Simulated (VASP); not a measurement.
Here is a VASP 6.6.1 calculation.

INCAR

```
  ALGO = Normal
  EDIFF = 1E-6
  ENCUT = 520
  GGA = PE
  ISIF = 2
  ISMEAR = 0
  LASPH = True
  LCHARG = False
  LREAL = False
  LWAVE = False
  NBANDS = 27
  NELM = 80
  PREC = Accurate
  SIGMA = 0.05
```

The input KPOINTS:

```
k-points
0
Gamma
  8 8 8
```

The input POSCAR:

```
EuI3
1.0
    0.0000000000      4.1678018751      4.1678018751
    4.1678018751      0.0000000000      4.1678018751
    4.1678018751      4.1678018751      0.0000000000
Eu I
1 3
Direct
    0.0000000000      0.0000000000      0.0000000000
    0.5000000000      0.5000000000      0.5000000000
    0.2500000000      0.2500000000      0.2500000000
    0.7500000000      0.7500000000      0.7500000000
```

Potentials or basis: VASP PAW PBE potentials, release 64 (Eu, I).

Run with:

```bash
$ cat potpaw_PBE.64/Eu/POTCAR potpaw_PBE.64/I/POTCAR > POTCAR
$ mpirun -np 1 vasp_std > vasp.out
```

(1) Estimate the pressure.

(2) What does it give for the band gap on the k mesh?

Results:

(1) -1.5 GPa.

(2) 0.10 eV (least direct gap 0.10 eV).

Caveat: spin-orbit coupling is left out, which moves the levels of the heavy elements; semilocal functionals describe open f shells poorly, which spoils levels, moments and volumes.

Timing: the PBE single point behind this (4 atoms in its input) took 11 min of wall time on one MPI rank of Intel Xeon 8259CL. The host was shared with other jobs.
